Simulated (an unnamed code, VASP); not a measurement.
LiNbO3 in VASP and in the unnamed code

File INCAR:

```
ALGO = Normal
EDIFF = 1E-6
ENCUT = 520
GGA = PE
ISIF = 2
ISMEAR = 0
LASPH = T
LCHARG = F
LREAL = F
LWAVE = F
NBANDS = 45
NELM = 80
PREC = Accurate
SIGMA = 0.05
```

The input KPOINTS:

```
k-points
0
Gamma
  6 6 6
```

Contents of POSCAR:

```
LiNbO3
1.0
    2.6115578418      1.5077836230      4.5982666595
   -2.6115578418      1.5077836230      4.5982666595
    0.0000000000     -3.0155672459      4.5982666595
Li Nb O
2 2 6
Direct
    0.2496164932      0.2501917534      0.2501917534
    0.7496164932      0.7501917534      0.7501917534
   -0.0013971742      0.0031433774     -0.0017462032
    0.4986028258      0.4982537968      0.5031433774
    0.1390010803      0.3455341444      0.7544855808
    0.7410288384      0.1458403935      0.3850891571
    0.3782498439      0.7544855808      0.1062853808
    0.8782498439      0.6062853808      0.2544855808
    0.2410288384      0.8850891571      0.6458403935
    0.6390010803      0.2544855808      0.8455341444
```

Input for the unnamed code:

```yaml
crystal:
  lattice:
    - [2.6115578418, 1.507783623, 4.5982666595]
    - [-2.6115578418, 1.507783623, 4.5982666595]
    - [0.0, -3.0155672459, 4.5982666595]
  atoms:
    - { symbol: Li, position: [0.2496164932, 0.2501917534, 0.2501917534] }
    - { symbol: Li, position: [0.7496164932, 0.7501917534, 0.7501917534] }
    - { symbol: Nb, position: [-0.0013971742, 0.0031433774, -0.0017462032] }
    - { symbol: Nb, position: [0.4986028258, 0.4982537968, 0.5031433774] }
    - { symbol: O, position: [0.1390010803, 0.3455341444, 0.7544855808] }
    - { symbol: O, position: [0.7410288384, 0.1458403935, 0.3850891571] }
    - { symbol: O, position: [0.3782498439, 0.7544855808, 0.1062853808] }
    - { symbol: O, position: [0.8782498439, 0.6062853808, 0.2544855808] }
    - { symbol: O, position: [0.2410288384, 0.8850891571, 0.6458403935] }
    - { symbol: O, position: [0.6390010803, 0.2544855808, 0.8455341444] }
basis:
  ecutwfc: 420
kpoints:
  mp_grid: { grid: [6, 6, 6] }
hamiltonian:
  xc: pbe
scf:
  occupations: { method: gaussian, width: 0.05 }
output:
  forces: true
  stress: true
  eigenvalues: true
```

Change from the starting cell: mode 26 (493.0 1/cm) frozen in, largest displacement +0.125 Å.

Alike in both runs: task single point; functional PBE; k mesh 6 × 6 × 6; occupations gaussian, width 0.05 eV; no spin polarisation.

|  | VASP | unnamed code |
| --- | --- | --- |
| version | VASP 6.6.1 | unnamed code |
| potentials or method | VASP PAW PBE potentials, release 64 (Li_sv, Nb_sv, O), cutoff 520 eV | scalar-relativistic, plane waves, PAW |
| valence electrons in the cell | 68 | 68 |

```tsv
	VASP	unnamed code	unnamed code less VASP
gap on the k mesh at the Fermi level (eV)	2.53	2.55	+0.016
least direct gap on the mesh (eV)	2.70	2.71	+0.012
rms of the force components (eV/Å)	0.834	0.833	-0.0007
```

Atom by atom the forces differ by 0.010 eV/Å (rms over components). The functional is the same, so the differences come from potentials, cutoffs and numerics.

Noted on VASP's run: the cutoff is under 1.25 times that of the potentials, so the pressure is a little rough.

Cost of the runs:

|  | VASP | unnamed code |
| --- | --- | --- |
| wall time | not given | 13 s |
| run on | 1 core | 2 threads |
| processor | Intel Xeon 6975P-C (Granite Rapids) | AMD EPYC 7R43 (Zen 3) |
| launch command | `mpirun -np 1 vasp_std > vasp.out` | `dft run input.yaml --threads 2 --pin off --max-ram 5120MiB --backend cpu --events-out ev --progress --plain --runs-dir out` |

Each run was timed once on a host shared with other jobs, which can slow it. A time includes anything else that the run computed. The unnamed code was a development build. These times show the scale of the cost.
